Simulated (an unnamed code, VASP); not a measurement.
## Two plane-wave programs on BN

```
B N
1.0
     1.81235   -1.81235    0.00000
     1.81235    0.00000   -1.81235
    10.71350   10.71350   10.71350
B N
6 6
Cartesian
  4.6817 1.0570 2.8693
  2.8693 1.0570 1.0570
  6.4940 2.8693 2.8693
  10.1187 4.6817 4.6817
  6.4940 4.6817 4.6817
  2.8693 -0.7554 -0.7554
  5.5878 1.9631 1.9631
  1.9631 1.9631 1.9631
  5.5878 3.7755 3.7755
  9.2125 5.5878 5.5878
  5.5878 5.5878 5.5878
  1.9631 0.1508 0.1508
```

Alike in both runs: task single point; functional PBE; k mesh 10 × 10 × 2; occupations gaussian, width 0.05 eV; no spin polarisation.

|  | VASP | unnamed code |
| --- | --- | --- |
| version | VASP 6.6.1 | unnamed code |
| potentials or method | VASP PAW PBE potentials, release 64 (B, N) | scalar-relativistic, plane waves, PAW |
| plane-wave cutoff (eV) | 520 | 420 |
| valence electrons in the cell | 48 | 48 |

|  | VASP | unnamed code | unnamed code less VASP |
| --- | --- | --- | --- |
| gap on the k mesh at the Fermi level (eV) | none | none | - |
| rms of the force components (eV/Å) | 0.811 | 0.807 | -0.0041 |

Atom by atom the forces differ by 0.006 eV/Å (rms over components). A gap of «none» marks a metal or a gap that the smearing closes.

Time and hardware:

|  | VASP | unnamed code |
| --- | --- | --- |
| wall time | not given | 9.8 s |
| run on | 1 core | 2 threads |
| processor | Intel Xeon Platinum 8559C (Emerald Rapids) | Intel Xeon Platinum 8488C (Sapphire Rapids) |
| launch command | `mpirun -np 1 vasp_std > vasp.out` | `dft run input.yaml --threads 2 --pin off --max-ram 5120MiB --backend cpu --events-out ev --progress --plain --runs-dir out` |

Each run was timed once on a host shared with other jobs, which can slow it. A run may also have computed things that aren't shown. The unnamed code was a development build. These times show the scale of the cost.
